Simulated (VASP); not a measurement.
A run of VASP 6.6.1 is set up as follows.

The input INCAR:

```
  PREC = Accurate
  ENCUT = 520
  EDIFF = 1E-7
  ISMEAR = -1
  SIGMA = 0.08
  LREAL = False
  LASPH = True
  NELM = 80
  ALGO = Normal
  ISIF = 2
  LWAVE = False
  LCHARG = True
  GGA = PS
  LELF = True
  LVHAR = True
  NBANDS = 15
```

Contents of KPOINTS:

```
regular mesh
0
Gamma
  17 17 10
```

Contents of POSCAR:

```
Fe
1.0
    2.4341575853      0.0000000000      0.0000000000
   -1.2170787927      2.1080423057      0.0000000000
    0.0000000000      0.0000000000      3.8803538147
Fe
2
Direct
    0.3333333333      0.6666666667      0.2500000000
    0.6666666667      0.3333333333      0.7500000000
```

Potentials or basis: VASP PAW PBE potentials, release 64 (Fe).

Run with:

```console
$ cat potpaw_PBE.64/Fe/POTCAR > POTCAR
$ mpirun -np 1 vasp_std > vasp.out
```

(1) Estimate the band gap on the k mesh.

(2) Estimate the pressure.

Answers

(1) zero (bands 8 and 9 overlap by 1.92 eV).

(2) -4.7 GPa.

Caveat: the cell differs from its parent crystal (zz strain of +1 %); the cell stands under tension; the PAW data sets were made with another functional, which shifts forces and pressure a little; the run has no spin polarisation.

The PBEsol single point behind this (2 atoms in its input) took 2 min of wall time on one MPI rank of Intel Xeon 8259CL. The host was shared, so the time is rough.
